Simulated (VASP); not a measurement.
# Ti4N in VASP: single point with PBE

Aim: the single point of Ti4N with PBE.

Program: VASP 6.6.1. These are calculated values, not measurements. Logs are shortened: lines on timing, memory, paths and dates and some standing lists are left out, and cuts for length are marked.

## (1) The cell of the first run

The cell holds a slab with vacuum, 5 atoms: a = 2.938 Å, b = 2.938 Å, c = 23.904 Å, α = 90.00°, β = 90.00°, γ = 120.00°.

## (2) Single point, PBE, collinear spin, ferromagnetic start

Contents of INCAR:

```
SYSTEM = Ti4N
ALGO     = Normal         ! electronic algorithm
DIPOL    = 0.5 0.5 0.363
EDIFF    = 1E-6           ! SCF threshold, eV
ENCUT    = 520            ! plane-wave cutoff, eV
GGA      = PE             ! functional
GGA_COMPAT= .False.      
IDIPOL   = 3            
ISIF     = 2              ! what is computed and relaxed
ISMEAR   = 0              ! smearing method
ISPIN    = 2              ! spin polarisation
LASPH    = .True.         ! aspherical terms in the spheres
LCHARG   = .True.         ! write CHGCAR
LDIPOL   = .True.       
LELF     = .True.         ! ELF
LMAXMIX  = 4              ! l up to which the mixer works
LORBIT   = 11             ! projections on sites
LREAL    = .False.        ! projectors in reciprocal space
LVACPOTAV= .True.       
LVHAR    = .True.       
LWAVE    = .False.        ! write WAVECAR
MAGMOM   = 0 0 0 0 3      ! initial moments
NBANDS   = 38             ! bands
NELM     = 200            ! most SCF steps
NELMDL   = -8           
PREC     = Accurate       ! precision mode
SIGMA    = 0.1            ! smearing width, eV
```

Contents of KPOINTS:

```
k-points
0
Gamma
  9 9 1
  0 0 0
```

Contents of POSCAR:

```
Ti4N
1.0
    2.9381632083      0.0000000000      0.0000000000
   -1.4690816042      2.5445239789      0.0000000000
    0.0000000000      0.0000000000     23.9042081460
Ti N
4 1
Direct
    0.6666666667      0.3333333333      0.1673345536
    0.3333333333      0.6666666667      0.2646074980
    0.6666666667      0.3333333333      0.3656904065
    0.3333333333      0.6666666667      0.4561627007
    0.4444444444      0.5555555556      0.5594917876
```

Potentials or basis: VASP PAW PBE potentials, release 64 (Ti_sv, N).

Run with:

```bash
$ cat potpaw_PBE.64/Ti_sv/POTCAR potpaw_PBE.64/N/POTCAR > POTCAR
$ mpirun -np 1 vasp_std > vasp.out
```

OUTCAR:

```text
SYSTEM = Ti4N
   EDIFF = 1E-6
   ENCUT = 520
   GGA = PE
   ISIF = 2
   ISMEAR = 0
   ISPIN = 2
   LASPH = .True.
   LORBIT = 11
   LREAL = .False.
   NELM = 200
   NELMDL = -8
   PREC = Accurate

 ion  position               nearest neighbor table
   1  0.667  0.333  0.167-   2 2.88   2 2.88   2 2.88
   2  0.333  0.667  0.265-   1 2.88   1 2.88   1 2.88
   3  0.667  0.333  0.366-   4 2.75   4 2.75   4 2.75
   4  0.333  0.667  0.456-   3 2.75   3 2.75   3 2.75
   5  0.444  0.556  0.559-

  LATTYP: Found a hexagonal cell.
 ALAT       =     2.9381632083
 C/A-ratio  =     8.1357659365

  Lattice vectors:

 A1 = (   2.9381632083,   0.0000000000,   0.0000000000)
 A2 = (  -1.4690816042,   2.5445239789,   0.0000000000)
 A3 = (   0.0000000000,   0.0000000000,  23.9042081460)

Analysis of symmetry for initial positions (statically):
=====================================================================
 Subroutine PRICEL returns:
 Original cell was already a primitive cell.

 Routine SETGRP: Setting up the symmetry group for a
 hexagonal supercell.

 Subroutine GETGRP returns: Found  2 space group operations
 (whereof  2 operations were pure point group operations)
 out of a pool of 24 trial point group operations.

The static configuration has the point symmetry C_1h.

Analysis of symmetry for dynamics (positions and initial velocities):
=====================================================================
 Subroutine PRICEL returns:
 Original cell was already a primitive cell.

 Routine SETGRP: Setting up the symmetry group for a
 hexagonal supercell.

 Subroutine GETGRP returns: Found  2 space group operations
 (whereof  2 operations were pure point group operations)
 out of a pool of 24 trial point group operations.

The dynamic configuration has the point symmetry C_1h.

Analysis of structural, dynamic, and magnetic symmetry:
=====================================================================
 Subroutine PRICEL returns:
 Original cell was already a primitive cell.

 Routine SETGRP: Setting up the symmetry group for a
 hexagonal supercell.

 Subroutine GETGRP returns: Found  2 space group operations
 (whereof  2 operations were pure point group operations)
 out of a pool of 24 trial point group operations.

The overall configuration has the point symmetry C_1h.

 Subroutine INISYM returns: Found  2 space group operations
 (whereof  2 operations are pure point group operations),
[... 134 lines left out ...]
  energy-cutoff  :      520.00
  volume of cell :      178.71
 maximum number of plane-waves:      4913
 NGX is ok and might be reduce to    24
   NGX = 11   NGY = 11   NGZ = 89

 dipolmoment           0.000000      0.000000     -0.053504 electrons x Angstroem

 number of electron      52.9999993 magnetization       0.9311673

 dipolmoment           0.000000      0.000000      0.111879 electrons x Angstroem

 Free energy of the ion-electron system (eV)
  ---------------------------------------------------
  ext. energy  EPLUGINS =         0.00000000
  ---------------------------------------------------
  free energy    TOTEN  =       -33.83361297 eV

  energy without entropy =      -33.80406296  energy(sigma->0) =      -33.81883797

 E-fermi :   0.2597     XC(G=0):  -5.9013

 val. band max:        0.2557657201   @ k =   0.4444   0.0000   0.0000
 cond. band min:       0.2660202635   @ k =   0.4444   0.3333   0.0000
 fundamental gap:      0.0102545434
 Fermi energy:         0.2597122781

 spin component 1

 k-point     1 :       0.0000    0.0000    0.0000
  band No.  band energies     occupation
      1     -56.5937      1.00000
      2     -56.5447      1.00000
      3     -56.4663      1.00000
      4     -56.4040      1.00000
      5     -33.1234      1.00000
      6     -32.9550      1.00000
[... 973 lines left out ...]
     37       3.2329      0.00000
     38       3.2930      0.00000

 [... further k-points ...]

 spin component 2

 k-point     1 :       0.0000    0.0000    0.0000
  band No.  band energies     occupation
      1     -56.9225      1.00000
      2     -56.9116      1.00000
      3     -56.5160      1.00000
      4     -56.4206      1.00000
      5     -33.3385      1.00000
      6     -33.2940      1.00000
[... 973 lines left out ...]
     37       3.1526      0.00000
     38       3.2605      0.00000

 [... further k-points ...]

------------------------ aborting loop because EDIFF is reached ----------------------------------------

  FORCE on cell =-STRESS in cart. coord.  units (eV):
  Direction    XX          YY          ZZ          XY          YZ          ZX
  --------------------------------------------------------------------------------------
  -------------------------------------------------------------------------------------
  Total       -0.2966277     -0.2152037     -5.7443158      0.0705153      0.1280285     -0.2217520
  in kB       -2.6592889     -1.9293164    -51.4982021      0.6321747      1.1477844     -1.9880228
  external PRESSURE =     -18.6956025 kB  Pullay stress =       0.0000000 kB

 VOLUME and BASIS-vectors are now :
 -----------------------------------------------------------------------------
  energy-cutoff  :      520.00
  volume of cell :      178.71
      direct lattice vectors                 reciprocal lattice vectors
     2.938163208  0.000000000  0.000000000     0.340348690  0.196500408  0.000000000
    -1.469081604  2.544523979  0.000000000     0.000000000  0.393000816  0.000000000
     0.000000000  0.000000000 23.904208146     0.000000000  0.000000000  0.041833638

 POSITION                                       TOTAL-FORCE (eV/Angst)
 -----------------------------------------------------------------------------------
      1.46908      0.84817      4.00000         0.001661     -0.000959      0.533742
     -0.00000      1.69635      6.32523        -0.000092      0.000053     -0.519675
      1.46908      0.84817      8.74154         0.012155     -0.007018     -0.311372
     -0.00000      1.69635     10.90421         0.060770     -0.035086      2.354941
      0.48969      1.41362     13.37421        -0.074494      0.043009     -2.057636
 -----------------------------------------------------------------------------------
    total drift:                               -0.000016      0.000009      0.001122

  FREE ENERGIE OF THE ION-ELECTRON SYSTEM (eV)
  ---------------------------------------------------
  free  energy   TOTEN  =       -33.8336129734 eV

  energy  without entropy=      -33.8040629569  energy(sigma->0) =      -33.81883797

 vacuum level on the upper side and lower side of the slab         7.258         4.552

 total charge

# of ion       s       p       d       tot
------------------------------------------
    1        2.247   6.070   1.874  10.192
    2        2.244   6.119   1.862  10.225
    3        2.253   6.132   1.885  10.271
    4        2.239   6.094   1.863  10.196
    5        1.356   1.943   0.000   3.299
--------------------------------------------------
tot         10.338  26.359   7.485  44.182

 magnetization (x)

# of ion       s       p       d       tot
------------------------------------------
    1       -0.010  -0.042  -0.494  -0.545
    2        0.000  -0.001   0.027   0.026
    3        0.001   0.006   0.085   0.092
    4       -0.015  -0.020  -0.372  -0.406
    5        0.039   1.520   0.000   1.559
--------------------------------------------------
tot          0.016   1.463  -0.753   0.726
```

OSZICAR:

```text
N       E                     dE             d eps       ncg     rms          rms(c)
DAV:   1     0.675950817388E+03    0.67595E+03   -0.28125E+04  4120   0.145E+03
DAV:   2     0.550419627272E+02   -0.62091E+03   -0.60591E+03  4050   0.467E+02
DAV:   3    -0.243689341227E+02   -0.79411E+02   -0.76585E+02  6380   0.146E+02
[... 40 lines left out ...]
DAV:  44    -0.338335286721E+02   -0.10222E-03   -0.53101E-06  3826   0.771E-03    0.366E-03
DAV:  45    -0.338335797195E+02   -0.51047E-04   -0.17924E-06  3188   0.488E-03    0.278E-03
DAV:  46    -0.338336034113E+02   -0.23692E-04   -0.13069E-06  3106   0.311E-03    0.315E-03
DAV:  47    -0.338336100734E+02   -0.66620E-05   -0.46542E-07  2860   0.211E-03    0.298E-03
DAV:  48    -0.338336120748E+02   -0.20014E-05   -0.22104E-07  2550   0.171E-03    0.236E-03
DAV:  49    -0.338336129734E+02   -0.89860E-06   -0.16138E-07  2488   0.135E-03
   1 F= -.33833613E+02 E0= -.33818838E+02  d E =-.295500E-01  mag=     0.9310
```

stdout:

```text
POSCAR found type information on POSCAR TiN
 POSCAR found :  2 types and       5 ions
 scaLAPACK will be used
 LDA part: xc-table for (Slater+PW92), standard interpolation
 POSCAR, INCAR and KPOINTS ok, starting setup
 FFT: planning ... GRIDC
 FFT: planning ... GRID_SOFT
 FFT: planning ... GRID
 WAVECAR not read
 entering main loop
 -----------------------------------------------------------------------------
|                                                                             |
|           W    W    AA    RRRRR   N    N  II  N    N   GGGG   !!!           |
|           W    W   A  A   R    R  NN   N  II  NN   N  G    G  !!!           |
|           W    W  A    A  R    R  N N  N  II  N N  N  G       !!!           |
|           W WW W  AAAAAA  RRRRR   N  N N  II  N  N N  G  GGG   !            |
|           WW  WW  A    A  R   R   N   NN  II  N   NN  G    G                |
|           W    W  A    A  R    R  N    N  II  N    N   GGGG   !!!           |
|                                                                             |
|     Did not find any points to average over, which means that no vacuum     |
|     field-free region was found. Please increase the size of  your cell     |
|     in the dimension of the dipole correction to obtain accurate            |
|     workfunction values.                                                    |
|                                                                             |
 -----------------------------------------------------------------------------
```

Run time: 35 min. Hardware: 1 thread of Intel Xeon 8259CL, shared host; peak memory 0.55 GiB.

What came out:

- Free energy: -33.8336 eV
- Largest force: 2.356 eV/Å
- Net moment: 0.93 μB per cell
- Site moments: Ti -0.55, +0.03, +0.09, -0.41; N +1.56 μB
- Valence electrons inside the program's atomic spheres: Ti 10.19, 10.22, 10.27, 10.20; N 3.30

Forces in eV/Å, atoms in the order of the input:
```
Ti   0.002 -0.001  0.534
Ti   0.000  0.000 -0.520
Ti   0.012 -0.007 -0.311
Ti   0.061 -0.035  2.355
N   -0.074  0.043 -2.058
```
